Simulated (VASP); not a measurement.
Si, 2 atoms in the cell. The cell holds a slab with vacuum, 2 atoms: a = 3.916 Å, b = 3.916 Å, c = 28.000 Å, α = 90.00°, β = 90.00°, γ = 120.00°. 

* Program: VASP 6.6.1
* Task: single point
* Functional: PBE
* Dispersion: D3(BJ)
* Potentials or basis: VASP PAW PBE potentials, release 64 (Si)
* Cutoff: 400 eV
* k mesh: 15 × 15 × 1
* Occupations: gaussian, width 0.1 eV
* Spin: no spin polarisation
* Dipole correction: yes
* Further INCAR settings: ALGO = Normal; EDIFF = 1e-06; NBANDS = 11; NELMDL = -8

Potentials or basis: VASP PAW PBE potentials, release 64 (Si).

Run with:

```sh
$ cat potpaw_PBE.64/Si/POTCAR > POTCAR
$ mpirun -np 1 vasp_std > vasp.out
```

Hardware: 1 thread of Intel Xeon 8481C, on a shared host.

Task: How long does it take, and how much memory?

Result: Wall time 2.3 min on 1 thread of Intel Xeon 8481C (shared host), peak memory 0.41 GiB. Counts: scf iterations 24, k points 27.
